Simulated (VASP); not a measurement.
# Er4Se (Pm-3m) in VASP: further runs

Er4Se is run at these levels: PBE; tasks: single point, relaxation of cell and atoms.

Program: VASP 6.6.1. These are calculated values, not measurements. Logs are shortened: lines on timing, memory, paths and dates and some standing lists are left out, and cuts for length are marked.

## Step 1: The cell of the first run

It takes space group Pm-3m (No. 221, cubic). The conventional cell has a = 4.903 Å, b = 4.903 Å, c = 4.903 Å, α = 90.00°, β = 90.00°, γ = 90.00°. Within 3.2 Å of Er (site symmetry m-3m) lie 6 Er at 2.45 Å. Er (site symmetry 4/mmm) has 2 Er at 2.45 Å within 3.2 Å. Se (site symmetry m-3m) has 20 Er at 3.47 to 4.25 Å within 4.6 Å.

The cell was generated, and may not be a known phase.

## Step 2: Single point, PBE

Input file INCAR:

```
PREC = Accurate ; ENCUT = 500
EDIFF = 1E-6 ; ISMEAR = 0
SIGMA = 0.1 ; LREAL = F
LASPH = T ; NELM = 200
ALGO = Normal ; ISIF = 2
LWAVE = F ; LCHARG = F
GGA = PE ; NBANDS = 29
GGA_COMPAT = F ; LMAXMIX = 6
```

Input file KPOINTS:

```
regular mesh
0
Gamma
  4 4 4
```

Input file POSCAR:

```
Er4Se
1.0
    4.9030439600      0.0000000000      0.0000000000
    0.0000000000      4.9030439600      0.0000000000
    0.0000000000      0.0000000000      4.9030439600
Er Se
4 1
Direct
    0.5000000000      0.5000000000      0.5000000000
    0.0000000000      0.5000000000      0.5000000000
    0.5000000000      0.0000000000      0.5000000000
    0.5000000000      0.5000000000      0.0000000000
    0.0000000000      0.0000000000      0.0000000000
```

Potentials or basis: VASP PAW PBE potentials, release 64 (Er_3, Se), 4f in core.

The run is started by

```bash
$ cat potpaw_PBE.64/Er_3/POTCAR potpaw_PBE.64/Se/POTCAR > POTCAR
$ mpirun -np 1 vasp_std > vasp.out
```

OUTCAR:

```text
PREC = Accurate
   ENCUT = 500
   EDIFF = 1E-6
   ISMEAR = 0
   LREAL = F
   LASPH = T
   NELM = 200
   ISIF = 2
   GGA = PE

 ion  position               nearest neighbor table
   1  0.500  0.500  0.500-   2 2.45   3 2.45   4 2.45   4 2.45   3 2.45   2 2.45
   2  0.000  0.500  0.500-   1 2.45   1 2.45   4 3.47   4 3.47   3 3.47   3 3.47   3 3.47   4 3.47
                             4 3.47   3 3.47
   3  0.500  0.000  0.500-   1 2.45   1 2.45   4 3.47   4 3.47   2 3.47   2 3.47   4 3.47   4 3.47
                             2 3.47   2 3.47
   4  0.500  0.500  0.000-   1 2.45   1 2.45   3 3.47   2 3.47   2 3.47   3 3.47   3 3.47   3 3.47
                             2 3.47   2 3.47
   5  0.000  0.000  0.000-

  LATTYP: Found a simple cubic cell.
 ALAT       =     4.9030439600

  Lattice vectors:

 A1 = (   4.9030439600,   0.0000000000,   0.0000000000)
 A2 = (   0.0000000000,   4.9030439600,   0.0000000000)
 A3 = (   0.0000000000,   0.0000000000,   4.9030439600)

Analysis of symmetry for initial positions (statically):
=====================================================================
 Subroutine PRICEL returns:
 Original cell was already a primitive cell.

 Routine SETGRP: Setting up the symmetry group for a
 simple cubic supercell.

 Subroutine GETGRP returns: Found 48 space group operations
 (whereof 48 operations were pure point group operations)
 out of a pool of 48 trial point group operations.

The static configuration has the point symmetry O_h .

Analysis of symmetry for dynamics (positions and initial velocities):
=====================================================================
 Subroutine PRICEL returns:
 Original cell was already a primitive cell.

 Routine SETGRP: Setting up the symmetry group for a
 simple cubic supercell.

 Subroutine GETGRP returns: Found 48 space group operations
 (whereof 48 operations were pure point group operations)
 out of a pool of 48 trial point group operations.

The dynamic configuration has the point symmetry O_h .

 Subroutine INISYM returns: Found 48 space group operations
 (whereof 48 operations are pure point group operations),
 and found     1 'primitive' translations

----------------------------------------------------------------------------------------

                                     Primitive cell

  volume of cell :     117.8684

  direct lattice vectors                    reciprocal lattice vectors
     4.903043960  0.000000000  0.000000000     0.203954933  0.000000000  0.000000000
     0.000000000  4.903043960  0.000000000     0.000000000  0.203954933  0.000000000
     0.000000000  0.000000000  4.903043960     0.000000000  0.000000000  0.203954933

  length of vectors
     4.903043960  4.903043960  4.903043960     0.203954933  0.203954933  0.203954933

  position of ions in fractional coordinates (direct lattice)
     0.500000000  0.500000000  0.500000000
     0.000000000  0.500000000  0.500000000
     0.500000000  0.000000000  0.500000000
     0.500000000  0.500000000  0.000000000
     0.000000000  0.000000000  0.000000000

  ion indices of the primitive-cell ions
   primitive index   ion index
                 1           1
                 2           2
                 3           3
                 4           4
                 5           5

----------------------------------------------------------------------------------------

 KPOINTS: regular mesh

Automatic generation of k-mesh.
 Grid dimensions read from file:
 generate k-points for:    4    4    4

 Generating k-lattice:

  Cartesian coordinates                     Fractional coordinates (reciprocal lattice)
     0.050988733  0.000000000  0.000000000     0.250000000  0.000000000  0.000000000
     0.000000000  0.050988733  0.000000000     0.000000000  0.250000000  0.000000000
     0.000000000  0.000000000  0.050988733     0.000000000  0.000000000  0.250000000

  Length of vectors
     0.050988733  0.050988733  0.050988733

  Shift w.r.t. Gamma in fractional coordinates (k-lattice)
     0.000000000  0.000000000  0.000000000

 Subroutine IBZKPT returns following result:
 ===========================================

 Found     10 irreducible k-points:

 Following reciprocal coordinates:
            Coordinates               Weight
  0.000000  0.000000  0.000000      1.000000
  0.250000  0.000000  0.000000      6.000000
  0.500000  0.000000  0.000000      3.000000
  0.250000  0.250000  0.000000     12.000000
  0.500000  0.250000  0.000000     12.000000
  0.500000  0.500000  0.000000      3.000000
  0.250000  0.250000  0.250000      8.000000
  0.500000  0.250000  0.250000     12.000000
  0.500000  0.500000  0.250000      6.000000
  0.500000  0.500000  0.500000      1.000000
   k-points           NKPTS =     10   k-points in BZ     NKDIM =     10   number of bands    NBANDS=     29
   number of dos      NEDOS =    301   number of ions     NIONS =      5
   total plane-waves  NPLWV =  46656
   dimension x,y,z NGX =    36 NGY =   36 NGZ =   36
   dimension x,y,z NGXF=    72 NGYF=   72 NGZF=   72
   ions per type =               4   1
   NGX,Y,Z   is equivalent  to a cutoff of  12.21, 12.21, 12.21 a.u.
   NGXF,Y,Z  is equivalent  to a cutoff of  24.41, 24.41, 24.41 a.u.
 SYSTEM =  unknown system
   PREC   = accura    normal or accurate (medium, high low for compatibility)
   ISTART =      0    job   : 0-new  1-cont  2-samecut
   ICHARG =      2    charge: 1-file 2-atom 10-const
   ISPIN  =      1    spin polarized calculation?
   LNONCOLLINEAR =      F non collinear calculations
   LSORBIT =      F    spin-orbit coupling
   LASPH  =      T    aspherical Exc in radial PAW
   ENCUT  =  500.0 eV  36.75 Ry    6.06 a.u.   8.94  8.94  8.94*2*pi/ulx,y,z
   NELM   =    200;   NELMIN=  2; NELMDL= -5     # of ELM steps
   EDIFF  = 0.1E-05   stopping-criterion for ELM
   LREAL  =      F    real-space projection
   EDIFFG = 0.1E-04   stopping-criterion for IOM
   NSW    =      0    number of steps for IOM
   IBRION =     -1    ionic relax: 0-MD 1-quasi-New 2-CG
   NFREE  =      0    steps in history (QN), initial steepest desc. (CG)
   ISIF   =      2    stress and relaxation
   ISYM   =      2    0-nonsym 1-usesym 2-fastsym
   POTIM  = 0.5000    time-step for ionic-motion
   TEBEG  =    0.0;   TEEND  =   0.0 temperature during run
   PSTRESS=    0.0 pullay stress
   NELECT =      42.0000    total number of electrons
   NUPDOWN=      -1.0000    fix difference up-down
   EMIN   =  10.00;   EMAX   =-10.00  energy-range for DOS
   EFERMI =   0.00;   METHOD = LEGACY
   ISMEAR =     0;   SIGMA  =   0.10  broadening in eV -4-tet -1-fermi 0-gaus
   EFERMI_NEDOS =   21; number of points for ismear=-14 and -15
   IALGO  =     38    algorithm
   IMIX   =      4    mixing-type and parameters
     AMIX     =   0.40;   BMIX     =  1.00
     AMIX_MAG =   1.60;   BMIX_MAG =  1.00
  volume/ion in A,a.u.               =      23.57       159.08
  Fermi-wavevector in a.u.,A,eV,Ry     =   1.160626  2.193264 18.327752  1.347052
  Thomas-Fermi vector in A             =   2.297206
   LORBIT       =      0    0 simple, 1 ext, 2 COOP (PROOUT), +10 PAW based schemes
   GGA     = PE    functional components
   LHFCALC =     F    Hartree Fock is set to
   AEXX    =    0.0000 exact exchange contribution
   IVDW    =     0    specifies the selected vdW correction
   LEPSILON=     F    determine dielectric tensor
   LRPA    =     F    only Hartree local field effects (RPA)
 non-spin polarized calculation
 Gauss-broadening in eV      SIGMA  =   0.10
  energy-cutoff  :      500.00
  volume of cell :      117.87
 maximum number of plane-waves:      3016
 NGX is ok and might be reduce to    36
   NGX = 17   NGY = 17   NGZ = 17

 number of electron      42.0000013 magnetization

 Free energy of the ion-electron system (eV)
  ---------------------------------------------------
  ext. energy  EPLUGINS =         0.00000000
  ---------------------------------------------------
  free energy    TOTEN  =       -14.88246658 eV

  energy without entropy =      -14.84840467  energy(sigma->0) =      -14.86543563

 E-fermi :   4.5651     XC(G=0): -10.5548

 val. band max:        4.5055768128   @ k =   0.2500   0.2500   0.0000
 cond. band min:       4.5702122771   @ k =   0.5000   0.2500   0.0000
 fundamental gap:      0.0646354643
 Fermi energy:         4.5650749657

 k-point     1 :       0.0000    0.0000    0.0000
  band No.  band energies     occupation
      1     -22.7350      2.00000
      2     -22.7350      2.00000
      3     -22.7350      2.00000
      4     -20.2510      2.00000
      5     -20.2510      2.00000
      6     -20.2510      2.00000
[... 21 lines left out ...]
     28       7.0783      0.00000
     29       9.8465      0.00000

 k-point     2 :       0.2500    0.0000    0.0000
  band No.  band energies     occupation
      1     -22.7156      2.00000
      2     -22.7156      2.00000
      3     -22.1622      2.00000
      4     -20.2893      2.00000
      5     -20.2735      2.00000
      6     -20.2735      2.00000
[... 21 lines left out ...]
     28       7.2234      0.00000
     29       8.0249      0.00000

 k-point     3 :       0.5000    0.0000    0.0000
  band No.  band energies     occupation
      1     -22.6958      2.00000
      2     -22.6958      2.00000
      3     -20.8954      2.00000
      4     -20.7118      2.00000
      5     -20.2986      2.00000
      6     -20.2986      2.00000
[... 21 lines left out ...]
     28       7.2348      0.00000
     29       7.2948      0.00000

 k-point     4 :       0.2500    0.2500    0.0000
  band No.  band energies     occupation
      1     -22.6962      2.00000
      2     -22.1605      2.00000
      3     -22.1199      2.00000
      4     -20.3954      2.00000
      5     -20.2737      2.00000
      6     -20.2721      2.00000
[... 21 lines left out ...]
     28       7.3672      0.00000
     29       7.6293      0.00000

 k-point     5 :       0.5000    0.2500    0.0000
  band No.  band energies     occupation
      1     -22.6763      2.00000
      2     -22.1185      2.00000
      3     -20.8944      2.00000
      4     -20.6553      2.00000
      5     -20.3996      2.00000
      6     -20.2980      2.00000
[... 21 lines left out ...]
     28       7.1269      0.00000
     29       8.0390      0.00000

 k-point     6 :       0.5000    0.5000    0.0000
  band No.  band energies     occupation
      1     -22.6563      2.00000
      2     -20.9672      2.00000
      3     -20.8213      2.00000
      4     -20.5360      2.00000
      5     -20.5360      2.00000
      6     -20.5232      2.00000
[... 21 lines left out ...]
     28       7.1475      0.00000
     29       7.3571      0.00000

 k-point     7 :       0.2500    0.2500    0.2500
  band No.  band energies     occupation
      1     -22.1597      2.00000
      2     -22.0974      2.00000
      3     -22.0974      2.00000
      4     -20.4038      2.00000
      5     -20.3877      2.00000
      6     -20.3877      2.00000
[... 21 lines left out ...]
     28       7.2187      0.00000
     29       7.4718      0.00000

 k-point     8 :       0.5000    0.2500    0.2500
  band No.  band energies     occupation
      1     -22.1188      2.00000
      2     -22.0741      2.00000
      3     -20.8931      2.00000
      4     -20.6110      2.00000
      5     -20.4441      2.00000
      6     -20.3917      2.00000
[... 21 lines left out ...]
     28       6.9255      0.00000
     29       7.7794      0.00000

 k-point     9 :       0.5000    0.5000    0.2500
  band No.  band energies     occupation
      1     -22.0750      2.00000
      2     -20.9647      2.00000
      3     -20.8210      2.00000
      4     -20.5253      2.00000
      5     -20.5253      2.00000
      6     -20.5215      2.00000
[... 21 lines left out ...]
     28       6.9254      0.00000
     29       7.6393      0.00000

 k-point    10 :       0.5000    0.5000    0.5000
  band No.  band energies     occupation
      1     -21.0381      2.00000
      2     -20.8208      2.00000
      3     -20.8208      2.00000
      4     -20.5198      2.00000
      5     -20.5198      2.00000
      6     -20.5198      2.00000
[... 21 lines left out ...]
     28       8.2327      0.00000
     29       8.4417      0.00000

------------------------ aborting loop because EDIFF is reached ----------------------------------------

  FORCE on cell =-STRESS in cart. coord.  units (eV):
  Direction    XX          YY          ZZ          XY          YZ          ZX
  --------------------------------------------------------------------------------------
  -------------------------------------------------------------------------------------
  Total       15.7726994     15.7726994     15.7726994      0.0000000      0.0000000     -0.0000000
  in kB      214.3972684    214.3972684    214.3972684      0.0000000      0.0000000     -0.0000000
  external PRESSURE =     214.3972684 kB  Pullay stress =       0.0000000 kB

 VOLUME and BASIS-vectors are now :
 -----------------------------------------------------------------------------
  energy-cutoff  :      500.00
  volume of cell :      117.87
      direct lattice vectors                 reciprocal lattice vectors
     4.903043960  0.000000000  0.000000000     0.203954933  0.000000000  0.000000000
     0.000000000  4.903043960  0.000000000     0.000000000  0.203954933  0.000000000
     0.000000000  0.000000000  4.903043960     0.000000000  0.000000000  0.203954933

 POSITION                                       TOTAL-FORCE (eV/Angst)
 -----------------------------------------------------------------------------------
      2.45152      2.45152      2.45152         0.000000      0.000000      0.000000
      0.00000      2.45152      2.45152         0.000000      0.000000      0.000000
      2.45152      0.00000      2.45152         0.000000      0.000000      0.000000
      2.45152      2.45152      0.00000         0.000000      0.000000      0.000000
      0.00000      0.00000      0.00000         0.000000      0.000000      0.000000
 -----------------------------------------------------------------------------------
    total drift:                                0.000000      0.000000      0.000000

  FREE ENERGIE OF THE ION-ELECTRON SYSTEM (eV)
  ---------------------------------------------------
  free  energy   TOTEN  =       -14.8824665824 eV

  energy  without entropy=      -14.8484046743  energy(sigma->0) =      -14.86543563
```

Run time: 18 s. Hardware: 1 thread of Intel Xeon 6975P-C (Granite Rapids), shared host; peak memory 0.21 GiB.

Results:

```yaml
Free_energy: -14.8825 eV
Pressure: 21.4 GPa
Band_gap_on_the_k_mesh: zero (bands 21 and 22 overlap by 2.88 eV)
```

Levels at points of the mesh, in eV from the Fermi level:
```tsv
k point	band 17	band 18	band 19	band 20	band 21	band 22	band 23	band 24
(0.00, 0.00, 0.00)	-3.42	-3.13	-3.13	-3.13	-1.84	-1.84	-0.70	-0.70
(0.50, 0.00, 0.00)	-3.23	-1.52	-1.21	-1.04	-1.04	-0.80	0.09	0.88
(0.50, 0.50, 0.00)	-1.93	-1.79	-1.79	0.03	0.28	0.28	0.35	0.49
(0.50, 0.50, 0.50)	-1.61	-1.61	-1.61	0.48	1.04	1.04	1.04	1.59
```

Caveat: the cell stands under pressure; spin-orbit coupling is left out, which moves the levels of the heavy elements; the 4f electrons are frozen in the core, so they carry no moment and show no levels; the run has no spin polarisation. Spin polarisation is off, so any magnetic state and its effect on volume and gap are missing.

[end of part 1 of 2]

The gap in the log of VASP goes by the Fermi energy; the results here count the filled bands.